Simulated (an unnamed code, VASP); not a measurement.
# One calculation of TiO2, two programs

Contents of INCAR:

```
PREC = Accurate
ENCUT = 600
EDIFF = 1E-6
ISMEAR = -1
SIGMA = 0.08
LREAL = F
LASPH = T
NELM = 80
ALGO = Normal
ISIF = 3
LWAVE = F
LCHARG = F
GGA = PE
IBRION = 2
NSW = 60
EDIFFG = -0.005
```

KPOINTS

```
Automatic mesh
0
Gamma
  8 8 11
```

File POSCAR:

```
TiO2
1.0
    4.4964431302      0.0000000000      0.0000000000
    0.0000000000      4.4964431302      0.0000000000
    0.0000000000      0.0000000000      2.9676524660
Ti O
2 4
Direct
    0.0000000000      0.0000000000      0.0000000000
    0.5000000000      0.5000000000      0.5000000000
    0.3050000000      0.3050000000      0.0000000000
    0.6950000000      0.6950000000      0.0000000000
    0.8050000000      0.1950000000      0.5000000000
    0.1950000000      0.8050000000      0.5000000000
```

Input for the unnamed code:

```yaml
crystal:
  lattice:
    - [4.4964431302, 0.0, 0.0]
    - [0.0, 4.4964431302, 0.0]
    - [0.0, 0.0, 2.967652466]
  atoms:
    - { symbol: Ti, position: [0.0, 0.0, 0.0] }
    - { symbol: Ti, position: [0.5, 0.5, 0.5] }
    - { symbol: O, position: [0.305, 0.305, 0.0] }
    - { symbol: O, position: [0.695, 0.695, 0.0] }
    - { symbol: O, position: [0.805, 0.195, 0.5] }
    - { symbol: O, position: [0.195, 0.805, 0.5] }
kpoints:
  mp_grid: { grid: [8, 8, 11] }
scf:
  occupations: { method: fermi_dirac, width: 0.08 }
hamiltonian:
  xc: pbe
  pseudopotentials: { kind: paw }
output:
  forces: true
  stress: true
relax:
  f_tol: 0.005
  max_steps: 40
  cell: {}
```

Alike in both runs: task relaxation of cell and atoms; functional PBE; k mesh 8 × 8 × 11; occupations fermi-dirac, width 0.08 eV; no spin polarisation.

```csv
,VASP,unnamed code
version,VASP 6.6.1,unnamed code
potentials or method,"VASP PAW PBE potentials, release 64 (Ti_sv, O)","PAW with the unnamed code's default frozen-core files, scalar-relativistic"
plane-wave cutoff (eV),600,420
valence electrons in the cell,48,48
```

|  | VASP | unnamed code | unnamed code less VASP |
| --- | --- | --- | --- |
| relaxed volume (Å³/atom) | 10.67 | 10.65 | -0.023 |
| relaxed length of the cell vector where the two differ most in proportion (Å) | 2.967 | 2.964 | -0.0028 |

Run times:

|  | unnamed code | VASP |
| --- | --- | --- |
| wall time | 79 s | not given |
| run on | 2 threads | 1 core |
| processor | Intel Xeon at 2.5 GHz (Skylake/Cascade Lake) | Intel Xeon Platinum 8488C (Sapphire Rapids) |
| launch command | `dft run input.yaml --threads 2 --pin off --max-ram 5120MiB --backend cpu --events-out ev --progress --plain --runs-dir out` | `mpirun -np 1 vasp_std > vasp.out` |

Each run was timed once on a host shared with other jobs, which can slow it. The unnamed code's time covers its whole relaxation, of 10 steps. The unnamed code was a development build.
